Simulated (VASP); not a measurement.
# Sr: single point with PBE

Crystal: Sr.

```
Sr
1.0
     3.85171    0.00000    0.00000
     0.00000    3.85171    0.00000
     0.00000    0.00000    3.85171
Sr
1
Direct
  0.00000 0.00000 0.00000
```

This isn't the form of Sr at room conditions, which is fcc.

```
Program                 : VASP 6.6.1
Task                    : single point
Functional              : PBE
Potentials or basis     : VASP PAW PBE potentials, release 64 (Sr_sv)
Cutoff                  : 520 eV
k mesh                  : 13 × 13 × 13
Occupations             : fermi-dirac, width 0.05 eV
Spin                    : no spin polarisation
Dipole correction       : no
k mesh for the DOS      : 20 × 20 × 20
Occupations for the DOS : tetrahedron
Further INCAR settings  : ALGO = Normal; EDIFF = 1e-07; NBANDS = 11
```

```
Valence electrons inside the program's atomic spheres : Sr 7.92
```

Levels at points of the mesh, in eV from the Fermi level:
```tsv
k point	band 1	band 2	band 3	band 4	band 5	band 6	band 7	band 8	band 9	band 10
(0.00, 0.00, 0.00)	-36.84	-18.69	-18.69	-18.69	-3.39	0.73	0.73	4.92	4.92	4.92
(0.50, 0.00, 0.00)	-36.82	-18.97	-18.67	-18.67	-1.21	-0.17	1.29	3.09	3.09	5.11
(0.50, 0.50, 0.00)	-36.80	-18.93	-18.93	-18.64	-0.46	0.73	2.29	2.29	3.52	3.52
(0.50, 0.50, 0.50)	-36.79	-18.90	-18.90	-18.90	0.56	0.56	0.56	4.52	5.13	5.13
```

Wall time 78 s on 1 thread of AMD EPYC 7R13 Processor (Zen 3), with other jobs on the host, peak memory 0.27 GiB.
